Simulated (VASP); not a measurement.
# GaP (I-4m2) in VASP: further runs

Runs on GaP. Level: LDA. Tasks: single point.

Everything below comes from runs of VASP 6.6.1. Logs are shortened: lines on timing, memory, paths and dates and some standing lists are left out, and cuts for length are marked.

## 1. The cell of the first run

It takes space group I-4m2 (No. 119, tetragonal). Conventional cell: a = 3.854 Å, b = 3.854 Å, c = 5.532 Å, α = 90.00°, β = 90.00°, γ = 90.00°. Within 3.1 Å of Ga (site symmetry -4m2) lie 4 P at 2.37 Å. Within 3.1 Å of P (site symmetry -4m2) lie 4 Ga at 2.37 Å.

## 2. Single point, LDA

The input, INCAR:

```
SYSTEM = GaP
PREC = Accurate ; ENCUT = 500
EDIFF = 1E-6 ; ISMEAR = -4
SIGMA = 0.05 ; LREAL = .False.
LASPH = .True. ; NELM = 120
ALGO = Normal ; ISIF = 2
LWAVE = .False. ; LCHARG = .False.
NBANDS = 16 ; GGA_COMPAT = .False.
```

The input, KPOINTS:

```
Automatic mesh
0
Gamma
  8 8 8
  0 0 0
```

The input, POSCAR:

```
GaP
1.0
    0.0000000000      2.7661287500      2.7252500000
    2.7252500000      0.0000000000      2.7252500000
    2.7252500000      2.7661287500      0.0000000000
Ga P
1 1
Direct
    0.0000000000      0.0000000000      0.0000000000
    0.7500000000      0.7500000000      0.7500000000
```

Potentials or basis: VASP PAW LDA potentials, release 64 (Ga_d, P).

The run is started by

```console
$ cat potpaw_LDA.64/Ga_d/POTCAR potpaw_LDA.64/P/POTCAR > POTCAR
$ mpirun -np 1 vasp_std > vasp.out
```

OUTCAR:

```text
SYSTEM = GaP
   PREC = Accurate
   ENCUT = 500
   EDIFF = 1E-6
   ISMEAR = -4
   LREAL = .False.
   LASPH = .True.
   NELM = 120
   ISIF = 2

 ion  position               nearest neighbor table
   1  0.000  0.000  0.000-   2 2.37   2 2.37   2 2.37   2 2.37
   2  0.750  0.750  0.750-   1 2.37   1 2.37   1 2.37   1 2.37

  LATTYP: Found a body centered tetragonal cell.
 ALAT       =     3.8540855109
 C/A-ratio  =     1.4354267658

  Lattice vectors:

 A1 = (   0.0000000000,  -2.7661287500,   2.7252500000)
 A2 = (   0.0000000000,  -2.7661287500,  -2.7252500000)
 A3 = (   2.7252500000,   2.7661287500,   0.0000000000)

Analysis of symmetry for initial positions (statically):
=====================================================================
 Subroutine PRICEL returns:
 Original cell was already a primitive cell.

 Routine SETGRP: Setting up the symmetry group for a
 body centered tetragonal supercell.

 Subroutine GETGRP returns: Found  8 space group operations
 (whereof  8 operations were pure point group operations)
 out of a pool of 16 trial point group operations.

The static configuration has the point symmetry D_2d.

Analysis of symmetry for dynamics (positions and initial velocities):
=====================================================================
 Subroutine PRICEL returns:
 Original cell was already a primitive cell.

 Routine SETGRP: Setting up the symmetry group for a
 body centered tetragonal supercell.

 Subroutine GETGRP returns: Found  8 space group operations
 (whereof  8 operations were pure point group operations)
 out of a pool of 16 trial point group operations.

The dynamic configuration has the point symmetry D_2d.

 Subroutine INISYM returns: Found  8 space group operations
 (whereof  8 operations are pure point group operations),
 and found     1 'primitive' translations

----------------------------------------------------------------------------------------

                                     Primitive cell

  volume of cell :      41.0880

  direct lattice vectors                    reciprocal lattice vectors
     0.000000000  2.766128750  2.725250000    -0.183469406  0.180758036  0.183469406
     2.725250000  0.000000000  2.725250000     0.183469406 -0.180758036  0.183469406
     2.725250000  2.766128750  0.000000000     0.183469406  0.180758036 -0.183469406

  length of vectors
     3.883098740  3.854085511  3.883098740     0.316220673  0.316220673  0.316220673

  position of ions in fractional coordinates (direct lattice)
     0.000000000  0.000000000  0.000000000
     0.750000000  0.750000000  0.750000000
[... 80 lines left out ...]
   LREAL  =      F    real-space projection
   EDIFFG = 0.1E-04   stopping-criterion for IOM
   NSW    =      0    number of steps for IOM
   IBRION =     -1    ionic relax: 0-MD 1-quasi-New 2-CG
   NFREE  =      0    steps in history (QN), initial steepest desc. (CG)
   ISIF   =      2    stress and relaxation
   ISYM   =      2    0-nonsym 1-usesym 2-fastsym
   POTIM  = 0.5000    time-step for ionic-motion
   TEBEG  =    0.0;   TEEND  =   0.0 temperature during run
   PSTRESS=    0.0 pullay stress
   NELECT =      18.0000    total number of electrons
   NUPDOWN=      -1.0000    fix difference up-down
   EMIN   =  10.00;   EMAX   =-10.00  energy-range for DOS
   EFERMI =   0.00;   METHOD = LEGACY
   ISMEAR =    -4;   SIGMA  =   0.05  broadening in eV -4-tet -1-fermi 0-gaus
   EFERMI_NEDOS =   21; number of points for ismear=-14 and -15
   IALGO  =     38    algorithm
   IMIX   =      4    mixing-type and parameters
     AMIX     =   0.40;   BMIX     =  1.00
     AMIX_MAG =   1.60;   BMIX_MAG =  1.00
  volume/ion in A,a.u.               =      20.54       138.64
  Fermi-wavevector in a.u.,A,eV,Ry     =   1.243352  2.349594 21.033563  1.545923
  Thomas-Fermi vector in A             =   2.377666
   LORBIT       =      0    0 simple, 1 ext, 2 COOP (PROOUT), +10 PAW based schemes
   GGA     = CA    functional components
   LHFCALC =     F    Hartree Fock is set to
   AEXX    =    0.0000 exact exchange contribution
   IVDW    =     0    specifies the selected vdW correction
   LEPSILON=     F    determine dielectric tensor
   LRPA    =     F    only Hartree local field effects (RPA)
 non-spin polarized calculation
 Fermi weights with tetrahedron method witout Bloechl corrections
  energy-cutoff  :      500.00
  volume of cell :       41.09
 maximum number of plane-waves:      1058
   NGX = 15   NGY = 13   NGZ = 15

 number of electron      18.0000015 magnetization

 Free energy of the ion-electron system (eV)
  ---------------------------------------------------
  ext. energy  EPLUGINS =         0.00000000
  ---------------------------------------------------
  free energy    TOTEN  =       -10.42656893 eV

  energy without entropy =      -10.42656893  energy(sigma->0) =      -10.42656893

 E-fermi :   4.4059     XC(G=0): -10.0982

 val. band max:        4.3813810572   @ k =   0.0000   0.0000   0.0000
 cond. band min:       5.8176261067   @ k =   0.5000   0.0000   0.0000
 fundamental gap:      1.4362450494
 Fermi energy:         4.4059053939

 k-point     1 :       0.0000    0.0000    0.0000
  band No.  band energies     occupation
      1     -10.3300      2.00000
      2     -10.3258      2.00000
      3     -10.3258      2.00000
      4     -10.2345      2.00000
      5     -10.2327      2.00000
      6      -8.0452      2.00000
[... 433 lines left out ...]
      3     -10.2994      2.00000
      4     -10.2366      2.00000
      5     -10.2270      2.00000
      6      -6.6155      2.00000
[... 8 lines left out ...]
     15      14.9251      0.00000
     16      15.1517      0.00000

 [... further k-points ...]

------------------------ aborting loop because EDIFF is reached ----------------------------------------

  FORCE on cell =-STRESS in cart. coord.  units (eV):
  Direction    XX          YY          ZZ          XY          YZ          ZX
  --------------------------------------------------------------------------------------
  -------------------------------------------------------------------------------------
  Total       -0.8752711     -1.1788138     -0.8752711      0.0000000      0.0000000      0.0000000
  in kB      -34.1301413    -45.9664241    -34.1301413      0.0000000      0.0000000      0.0000000
  external PRESSURE =     -38.0755689 kB  Pullay stress =       0.0000000 kB

 VOLUME and BASIS-vectors are now :
 -----------------------------------------------------------------------------
  energy-cutoff  :      500.00
  volume of cell :       41.09
      direct lattice vectors                 reciprocal lattice vectors
     0.000000000  2.766128750  2.725250000    -0.183469406  0.180758036  0.183469406
     2.725250000  0.000000000  2.725250000     0.183469406 -0.180758036  0.183469406
     2.725250000  2.766128750  0.000000000     0.183469406  0.180758036 -0.183469406

 POSITION                                       TOTAL-FORCE (eV/Angst)
 -----------------------------------------------------------------------------------
      0.00000      0.00000      0.00000        -0.000000     -0.000000     -0.000000
      4.08788      4.14919      4.08788         0.000000      0.000000      0.000000
 -----------------------------------------------------------------------------------
    total drift:                               -0.000001     -0.000001     -0.000000

  FREE ENERGIE OF THE ION-ELECTRON SYSTEM (eV)
  ---------------------------------------------------
  free  energy   TOTEN  =       -10.4265689292 eV

  energy  without entropy=      -10.4265689292  energy(sigma->0) =      -10.42656893
```

stdout:

```text
POSCAR found type information on POSCAR GaP
 POSCAR found :  2 types and       2 ions
 scaLAPACK will be used
 LDA part: xc-table for (Slater(with rela. corr.)+CA(PZ))
 , standard interpolation
 POSCAR, INCAR and KPOINTS ok, starting setup
 FFT: planning ... GRIDC
 FFT: planning ... GRID_SOFT
 FFT: planning ... GRID
 WAVECAR not read
 entering main loop
```

Run time: 26 s. Hardware: 1 thread of Intel Xeon Platinum 8375C at 2.90GHz (Ice Lake), shared host; peak memory 0.16 GiB.

What came out:

```yaml
Free_energy: -10.4266 eV
Pressure: -3.8 GPa
Band_gap_on_the_k_mesh: 1.44 eV (least direct gap 1.48 eV)
```

Caveat: the cell stands under tension. LDA gaps usually lie below the measured ones, often by a third to a half.

## 3. Single point, LDA

This run uses another cell than the first one, of 20.85 Å³/atom.

The input, INCAR:

```
PREC = Accurate ; ENCUT = 500
EDIFF = 1E-6 ; ISMEAR = 0
SIGMA = 0.05 ; LREAL = False
LASPH = True ; NELM = 120
ALGO = Normal ; ISIF = 2
LWAVE = False ; LCHARG = True
LELF = True ; LVHAR = True
NBANDS = 16 ; GGA_COMPAT = False
```

The input, KPOINTS:

```
regular mesh
0
Gamma
  8 8 8
```

The input, POSCAR:

```
GaP
1.0
    0.0000000000      2.8070075000      2.7252500000
    2.7252500000      0.0000000000      2.7252500000
    2.7252500000      2.8070075000      0.0000000000
Ga P
1 1
Direct
    0.0000000000      0.0000000000      0.0000000000
    0.7500000000      0.7500000000      0.7500000000
```

Potentials or basis: VASP PAW LDA potentials, release 64 (Ga_d, P).

The run is started by

```console
$ cat potpaw_LDA.64/Ga_d/POTCAR potpaw_LDA.64/P/POTCAR > POTCAR
$ mpirun -np 1 vasp_std > vasp.out
```

Run time: 32 s. Hardware: 1 thread of Intel Xeon Platinum 8375C at 2.90GHz (Ice Lake), shared host; peak memory 0.16 GiB.

It converged, with:

```
Free energy            : -10.4058 eV
Pressure               : -4.8 GPa
Band gap on the k mesh : 1.33 eV
```

Stress tensor (GPa, compression positive):
```
-4.05  0.00  0.00
 0.00 -6.44  0.00
 0.00  0.00 -4.05
```

Levels at points of the mesh, in eV from the valence-band top:
| k point | band 7 | band 8 | band 9 | band 10 | band 11 | band 12 |
| --- | --- | --- | --- | --- | --- | --- |
| (0.00, 0.00, 0.00) | -0.17 | 0.00 | 0.00 | 1.33 | 3.72 | 3.72 |
| (0.50, 0.00, 0.00) | -6.60 | -1.26 | -1.02 | 1.35 | 4.49 | 4.69 |
| (0.50, 0.50, 0.00) | -6.70 | -2.73 | -2.72 | 1.43 | 1.56 | 10.10 |
| (0.50, 0.00, 0.50) | -6.89 | -2.53 | -2.53 | 1.63 | 1.84 | 10.18 |

Caveat: the cell stands under tension.

## 4. Single point, LDA

This run uses another cell than the first one, of 21.15 Å³/atom.

The input, INCAR:

```
SYSTEM = GaP
PREC = Accurate
ENCUT = 500
EDIFF = 1E-6
ISMEAR = 0
SIGMA = 0.05
LREAL = .False.
LASPH = .True.
NELM = 120
ALGO = Normal
ISIF = 2
LWAVE = .False.
LCHARG = .False.
GGA = CA
NBANDS = 16
GGA_COMPAT = .False.
```

The input, KPOINTS:

```
regular mesh
0
Gamma
  8 8 8
  0 0 0
```

The input, POSCAR:

```
GaP
1.0
    0.0000000000      2.8478862500      2.7252500000
    2.7252500000      0.0000000000      2.7252500000
    2.7252500000      2.8478862500      0.0000000000
Ga P
1 1
Direct
    0.0000000000      0.0000000000      0.0000000000
    0.7500000000      0.7500000000      0.7500000000
```

The run is started by

```console
$ cat potpaw_LDA.64/Ga_d/POTCAR potpaw_LDA.64/P/POTCAR > POTCAR
$ mpirun -np 1 vasp_std > vasp.out
```

Run time: 31 s. Hardware: 1 thread of Intel Xeon Platinum 8375C at 2.90GHz (Ice Lake), shared host; peak memory 0.17 GiB.

The run converged. Its results:

| Item | Value |
| --- | --- |
| Free energy | -10.3783 eV |
| Pressure | -5.8 GPa |
| Band gap on the k mesh | 1.18 eV |

Stress tensor (GPa, compression positive):
```
-4.59  0.00  0.00
 0.00 -8.21  0.00
 0.00  0.00 -4.59
```

Levels at points of the mesh, in eV from the valence-band top:
```
           k point  band 6  band 7  band 8  band 9  band 10  band 11  band 12  band 13
(0.00, 0.00, 0.00)  -12.27   -0.26    0.00    0.00     1.18     3.69     3.69     3.79
(0.50, 0.00, 0.00)  -10.32   -6.55   -1.33   -0.97     1.26     4.44     4.71     7.89
(0.50, 0.50, 0.00)   -9.41   -6.63   -2.75   -2.72     1.40     1.50     9.88     9.95
(0.50, 0.00, 0.50)   -9.59   -6.91   -2.44   -2.44     1.70     1.91    10.04    10.04
```

Caveat: the cell stands under tension. A k mesh can miss the band edges.

## 5. Summary

```tsv
cell	smearing	gap on the mesh (eV)	pressure (GPa)
a = 3.883, b = 3.854 Å, angles 60.2, 59.5, 60.2°, 2 atoms	tetrahedron	1.44	-3.8
a = 3.912, b = 3.854 Å, angles 60.5, 59.0, 60.5°, 2 atoms	gaussian 0.05 eV	1.33	-4.8
a = 3.942, b = 3.854 Å, angles 60.7, 58.5, 60.7°, 2 atoms	gaussian 0.05 eV	1.18	-5.8
```

Alike in all rows: task single point; level LDA; potentials or basis VASP PAW LDA potentials, release 64 (Ga_d, P); no spin polarisation; k mesh 8 × 8 × 8; cutoff (eV) 500.

Caveats: the cell stands under tension.

Total energies depend on the potentials used, so only differences within one code and one set of settings carry meaning.
